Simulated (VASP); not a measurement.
# SnO in VASP: single point with PBE+D3(BJ)

Aim: the single point of SnO with PBE+D3(BJ).

Program: VASP 6.6.1. These are calculated values, not measurements. Logs are shortened: lines on timing, memory, paths and dates and some standing lists are left out, and cuts for length are marked.

## Step 1: The cell of the first run

The cell holds a slab with vacuum, 8 atoms: a = 3.821 Å, b = 3.821 Å, c = 22.228 Å, α = 90.00°, β = 90.00°, γ = 90.00°.

## Step 2: Single point, PBE+D3(BJ) (layers slid over each other, then relaxed in part)

Input file INCAR:

```
  PREC = Accurate
  ENCUT = 1000
  EDIFF = 1E-6
  ISMEAR = 0
  SIGMA = 0.05
  LREAL = F
  LASPH = T
  NELM = 120
  ALGO = Normal
  ISIF = 2
  LWAVE = F
  LCHARG = T
  LDIPOL = T
  IDIPOL = 3
  DIPOL = 0.5 0.5 0.407
  GGA = PE
  IVDW = 12
  LELF = T
  LVHAR = T
  LVACPOTAV = T
  NBANDS = 50
  GGA_COMPAT = F
  NELMDL = -8
```

Input file KPOINTS:

```
regular mesh
0
Gamma
  7 7 1
```

Input file POSCAR:

```
SnO
1.0
    3.8206508913      0.0000053027      0.0000000000
   -0.0000053027      3.8206508913      0.0000000000
    0.0000000000      0.0000000000     22.2280090175
Sn O
4 4
Direct
    0.9998498382      0.9998502820      0.2024472816
    0.4998498382      0.4998491757      0.3087463091
    0.4998498382      0.6665158424      0.5047236101
   -0.0001501619      0.1665147361      0.6110205086
    0.9998498382      0.4998508309      0.2555987230
    0.4998498382      0.9998512766      0.2555977089
    0.4998498382      0.1665163913      0.5578747664
   -0.0001501618      0.6665168370      0.5578737571
```

Potentials or basis: VASP PAW PBE potentials, release 64 (Sn_d, O_h).

Command:

```bash
> cat potpaw_PBE.64/Sn_d/POTCAR potpaw_PBE.64/O_h/POTCAR > POTCAR
> mpirun -np 1 vasp_std > vasp.out
```

OUTCAR:

```text
PREC = Accurate
   ENCUT = 1000
   EDIFF = 1E-6
   ISMEAR = 0
   LREAL = F
   LASPH = T
   NELM = 120
   ISIF = 2
   GGA = PE
   IVDW = 12
   NELMDL = -8
 IVDW          = 12

 ion  position               nearest neighbor table
   1  1.000  1.000  0.202-   6 2.25   6 2.25   5 2.25   5 2.25   2 3.59   2 3.59   2 3.59   2 3.59

   2  0.500  0.500  0.309-   5 2.25   5 2.25   6 2.25   6 2.25   1 3.59   1 3.59   1 3.59   1 3.59

   3  0.500  0.667  0.505-   8 2.25   8 2.25   7 2.25   7 2.25   4 3.59   4 3.59   4 3.59   4 3.59

   4  1.000  0.167  0.611-   7 2.25   7 2.25   8 2.25   8 2.25   3 3.59   3 3.59   3 3.59   3 3.59

   5  1.000  0.500  0.256-   2 2.25   2 2.25   1 2.25   1 2.25
   6  0.500  1.000  0.256-   2 2.25   2 2.25   1 2.25   1 2.25
   7  0.500  0.167  0.558-   4 2.25   4 2.25   3 2.25   3 2.25
   8  1.000  0.667  0.558-   4 2.25   4 2.25   3 2.25   3 2.25

  LATTYP: Found a simple tetragonal cell.
 ALAT       =     3.8206508913
 C/A-ratio  =     5.8178592208

  Lattice vectors:

 A1 = (   3.8206508913,   0.0000053027,   0.0000000000)
 A2 = (  -0.0000053027,   3.8206508913,   0.0000000000)
 A3 = (   0.0000000000,   0.0000000000,  22.2280090175)

Analysis of symmetry for initial positions (statically):
=====================================================================
 Subroutine PRICEL returns:
 Original cell was already a primitive cell.

 Routine SETGRP: Setting up the symmetry group for a
 simple tetragonal supercell.

 Subroutine GETGRP returns: Found  4 space group operations
 (whereof  1 operations were pure point group operations)
 out of a pool of 16 trial point group operations.

The static configuration has the point symmetry C_1 .
 The point group associated with its full space group is C_2h.

Analysis of symmetry for dynamics (positions and initial velocities):
=====================================================================
 Subroutine PRICEL returns:
 Original cell was already a primitive cell.

 Routine SETGRP: Setting up the symmetry group for a
 simple tetragonal supercell.

 Subroutine GETGRP returns: Found  4 space group operations
 (whereof  1 operations were pure point group operations)
 out of a pool of 16 trial point group operations.

The dynamic configuration has the point symmetry C_1 .
 The point group associated with its full space group is C_2h.

 Subroutine INISYM returns: Found  4 space group operations
 (whereof  1 operations are pure point group operations),
 and found     1 'primitive' translations

----------------------------------------------------------------------------------------

                                     Primitive cell

  volume of cell :     324.4705

  direct lattice vectors                    reciprocal lattice vectors
     3.820650891  0.000005303  0.000000000     0.261735507  0.000000363  0.000000000
    -0.000005303  3.820650891  0.000000000    -0.000000363  0.261735507  0.000000000
     0.000000000  0.000000000 22.228009017     0.000000000  0.000000000  0.044988285

  length of vectors
     3.820650891  3.820650891 22.228009017     0.261735507  0.261735507  0.044988285

  position of ions in fractional coordinates (direct lattice)
     0.999849838  0.999850282  0.202447282
     0.499849838  0.499849176  0.308746309
     0.499849838  0.666515842  0.504723610
     0.999849838  0.166514736  0.611020509
     0.999849838  0.499850831  0.255598723
     0.499849838  0.999851277  0.255597709
     0.499849838  0.166516391  0.557874766
     0.999849838  0.666516837  0.557873757

  ion indices of the primitive-cell ions
   primitive index   ion index
                 1           1
                 2           2
                 3           3
                 4           4
                 5           5
                 6           6
                 7           7
                 8           8

----------------------------------------------------------------------------------------

 KPOINTS: regular mesh

Automatic generation of k-mesh.
 Grid dimensions read from file:
 generate k-points for:    7    7    1

 Generating k-lattice:

  Cartesian coordinates                     Fractional coordinates (reciprocal lattice)
     0.037390787  0.000000052  0.000000000     0.142857143 -0.000000000  0.000000000
    -0.000000052  0.037390787  0.000000000     0.000000000  0.142857143  0.000000000
     0.000000000  0.000000000  0.044988285     0.000000000  0.000000000  1.000000000

  Length of vectors
     0.037390787  0.037390787  0.044988285

  Shift w.r.t. Gamma in fractional coordinates (k-lattice)
     0.000000000  0.000000000  0.000000000

 Subroutine IBZKPT returns following result:
 ===========================================

 Found     16 irreducible k-points:

 Following reciprocal coordinates:
            Coordinates               Weight
  0.000000  0.000000  0.000000      1.000000
  0.142857  0.000000  0.000000      2.000000
 -0.000000  0.142857  0.000000      2.000000
  0.285714  0.000000  0.000000      2.000000
 -0.000000  0.285714  0.000000      2.000000
  0.428571  0.000000  0.000000      2.000000
[... 8 lines left out ...]
 -0.285714  0.428571  0.000000      4.000000
  0.428571  0.428571  0.000000      4.000000
   k-points           NKPTS =     16   k-points in BZ     NKDIM =     16   number of bands    NBANDS=     50
   number of dos      NEDOS =    301   number of ions     NIONS =      8
   total plane-waves  NPLWV = 384000
   dimension x,y,z NGX =    40 NGY =   40 NGZ =  240
   dimension x,y,z NGXF=    80 NGYF=   80 NGZF=  480
   ions per type =               4   4
   NGX,Y,Z   is equivalent  to a cutoff of  17.40, 17.40, 17.95 a.u.
   NGXF,Y,Z  is equivalent  to a cutoff of  34.81, 34.81, 35.90 a.u.
 SYSTEM =  unknown system
   PREC   = accura    normal or accurate (medium, high low for compatibility)
   ISTART =      0    job   : 0-new  1-cont  2-samecut
   ICHARG =      2    charge: 1-file 2-atom 10-const
   ISPIN  =      1    spin polarized calculation?
   LNONCOLLINEAR =      F non collinear calculations
   LSORBIT =      F    spin-orbit coupling
   LASPH  =      T    aspherical Exc in radial PAW
   ENCUT  = 1000.0 eV  73.50 Ry    8.57 a.u.   9.85  9.85 57.31*2*pi/ulx,y,z
   NELM   =    120;   NELMIN=  2; NELMDL= -8     # of ELM steps
   EDIFF  = 0.1E-05   stopping-criterion for ELM
   LREAL  =      F    real-space projection
   EDIFFG = 0.1E-04   stopping-criterion for IOM
   NSW    =      0    number of steps for IOM
   IBRION =     -1    ionic relax: 0-MD 1-quasi-New 2-CG
   NFREE  =      0    steps in history (QN), initial steepest desc. (CG)
   ISIF   =      2    stress and relaxation
   ISYM   =      2    0-nonsym 1-usesym 2-fastsym
   POTIM  = 0.5000    time-step for ionic-motion
   TEBEG  =    0.0;   TEEND  =   0.0 temperature during run
   PSTRESS=    0.0 pullay stress
   NELECT =      80.0000    total number of electrons
   NUPDOWN=      -1.0000    fix difference up-down
   EMIN   =  10.00;   EMAX   =-10.00  energy-range for DOS
   EFERMI =   0.00;   METHOD = LEGACY
   ISMEAR =     0;   SIGMA  =   0.05  broadening in eV -4-tet -1-fermi 0-gaus
   EFERMI_NEDOS =   21; number of points for ismear=-14 and -15
   IALGO  =     38    algorithm
   IMIX   =      4    mixing-type and parameters
     AMIX     =   0.40;   BMIX     =  1.00
     AMIX_MAG =   1.60;   BMIX_MAG =  1.00
  volume/ion in A,a.u.               =      40.56       273.70
  Fermi-wavevector in a.u.,A,eV,Ry     =   1.026549  1.939897 14.337862  1.053803
  Thomas-Fermi vector in A             =   2.160448
   LORBIT       =      0    0 simple, 1 ext, 2 COOP (PROOUT), +10 PAW based schemes
   GGA     = PE    functional components
   LHFCALC =     F    Hartree Fock is set to
   AEXX    =    0.0000 exact exchange contribution
   IVDW    =    12    specifies the selected vdW correction
   LEPSILON=     F    determine dielectric tensor
   LRPA    =     F    only Hartree local field effects (RPA)
 non-spin polarized calculation
 Gauss-broadening in eV      SIGMA  =   0.05
  energy-cutoff  :     1000.00
  volume of cell :      324.47
 maximum number of plane-waves:     23360
   NGX = 19   NGY = 19   NGZ =115

 dipolmoment           0.000000      0.000000      0.000000 electrons x Angstroem

 number of electron      79.9999993 magnetization

 dipolmoment           0.000000      0.000000     -0.001535 electrons x Angstroem

 Free energy of the ion-electron system (eV)
  ---------------------------------------------------
  ext. energy  EPLUGINS =         0.00000000
  ---------------------------------------------------
  free energy    TOTEN  =       -45.17498613 eV

  energy without entropy =      -45.17498613  energy(sigma->0) =      -45.17498613

 E-fermi :   0.1452     XC(G=0):  -5.3293

 val. band max:       -0.1276457336   @ k =   0.1429   0.1429   0.0000
 cond. band min:       2.4091794063   @ k =   0.4286   0.0000   0.0000
 fundamental gap:      2.5368251400
 Fermi energy:         0.1452072449

 k-point     1 :       0.0000    0.0000    0.0000
  band No.  band energies     occupation
      1     -20.9561      2.00000
      2     -20.9454      2.00000
      3     -20.5956      2.00000
      4     -20.5851      2.00000
      5     -20.5584      2.00000
      6     -20.5583      2.00000
[... 42 lines left out ...]
     49       5.3065      0.00000
     50       5.3167      0.00000

 k-point     2 :       0.1429    0.0000    0.0000
  band No.  band energies     occupation
      1     -20.9471      2.00000
      2     -20.9365      2.00000
      3     -20.5964      2.00000
      4     -20.5858      2.00000
      5     -20.5601      2.00000
      6     -20.5577      2.00000
[... 42 lines left out ...]
     49       5.4556      0.00000
     50       5.6907      0.00000

 k-point     3 :      -0.0000    0.1429    0.0000
  band No.  band energies     occupation
      1     -20.9471      2.00000
      2     -20.9365      2.00000
      3     -20.5964      2.00000
      4     -20.5859      2.00000
      5     -20.5602      2.00000
      6     -20.5576      2.00000
[... 42 lines left out ...]
     49       5.4935      0.00000
     50       5.5975      0.00000

 k-point     4 :       0.2857    0.0000    0.0000
  band No.  band energies     occupation
      1     -20.9222      2.00000
      2     -20.9115      2.00000
      3     -20.6928      2.00000
      4     -20.6822      2.00000
      5     -20.5645      2.00000
      6     -20.5565      2.00000
[... 575 lines left out ...]
 k-point    15 :      -0.2857    0.4286    0.0000
  band No.  band energies     occupation
      1     -20.8911      2.00000
      2     -20.8805      2.00000
      3     -20.8491      2.00000
      4     -20.8385      2.00000
      5     -20.5633      2.00000
      6     -20.5564      2.00000
[... 42 lines left out ...]
     49       5.7961      0.00000
     50       6.2776      0.00000

 k-point    16 :       0.4286    0.4286    0.0000
  band No.  band energies     occupation
      1     -20.8969      2.00000
      2     -20.8863      2.00000
      3     -20.8830      2.00000
      4     -20.8724      2.00000
      5     -20.5659      2.00000
      6     -20.5579      2.00000
[... 42 lines left out ...]
     49       6.1375      0.00000
     50       6.1905      0.00000

------------------------ aborting loop because EDIFF is reached ----------------------------------------

 Edisp (eV)   -1.22434

 E8    (eV) :    -0.5410

  FORCE on cell =-STRESS in cart. coord.  units (eV):
  Direction    XX          YY          ZZ          XY          YZ          ZX
  --------------------------------------------------------------------------------------
  -------------------------------------------------------------------------------------
  Total       0.26588     0.28084     0.31228    -0.00000     0.16283    -0.00000
  in kB       1.31288     1.38674     1.54200    -0.00000     0.80403    -0.00000
  external pressure =        1.41 kB  Pullay stress =        0.00 kB

 VOLUME and BASIS-vectors are now :
 -----------------------------------------------------------------------------
  energy-cutoff  :     1000.00
  volume of cell :      324.47
      direct lattice vectors                 reciprocal lattice vectors
     3.820650891  0.000005303  0.000000000     0.261735507  0.000000363  0.000000000
    -0.000005303  3.820650891  0.000000000    -0.000000363  0.261735507  0.000000000
     0.000000000  0.000000000 22.228009017     0.000000000  0.000000000  0.044988285

 POSITION                                       TOTAL-FORCE (eV/Angst)
 -----------------------------------------------------------------------------------
      3.82007      3.82008      4.50000         0.000000     -0.003100     -0.077066
      1.90975      1.90975      6.86282         0.000000     -0.016725      0.076923
      1.90975      2.54653     11.21900        -0.000000      0.016725     -0.076923
      3.82008      0.63620     13.58177        -0.000000      0.003100      0.077066
      3.82007      1.90976      5.68145        -0.000000      0.005559      0.000316
      1.90975      3.82009      5.68143         0.000000     -0.015768      0.000370
      1.90975      0.63620     12.40045        -0.000000      0.015768     -0.000370
      3.82007      2.54653     12.40042         0.000000     -0.005559     -0.000316
 -----------------------------------------------------------------------------------
    total drift:                                0.000013     -0.039032     -0.631630

  FREE ENERGIE OF THE ION-ELECTRON SYSTEM (eV)
  ---------------------------------------------------
  free  energy   TOTEN  =       -46.3993296108 eV

  energy  without entropy=      -46.3993296108  energy(sigma->0) =      -46.39932961

 vacuum level on the upper side and lower side of the slab         5.021         5.040
```

Wall time 22 min (1 thread of Intel Xeon Platinum 8488C (Sapphire Rapids), shared host); peak memory 1 GiB.

What came out:

```yaml
Free_energy: -46.3993 eV
Largest_force: 0.079 eV/Å
Band_gap_on_the_k_mesh: 2.54 eV (least direct gap 2.59 eV)
Dispersion_energy_per_atom: -0.153 eV
```

Forces in eV/Å, atoms in the order of the input:
```
Sn   0.000 -0.003 -0.077
Sn   0.000 -0.017  0.077
Sn   0.000  0.017 -0.077
Sn   0.000  0.003  0.077
O    0.000  0.006  0.000
O    0.000 -0.016  0.000
O    0.000  0.016  0.000
O    0.000 -0.006  0.000
```

Levels at points of the mesh, in eV from the valence-band top:
```
           k point  band 38  band 39  band 40  band 41  band 42  band 43
(0.00, 0.00, 0.00)    -1.91    -0.56    -0.03     2.55     2.89     2.90
```

Caveat: the cell differs from its parent crystal (layers slid over each other, then relaxed in part); spin-orbit coupling is left out, which moves the levels of the heavy elements.
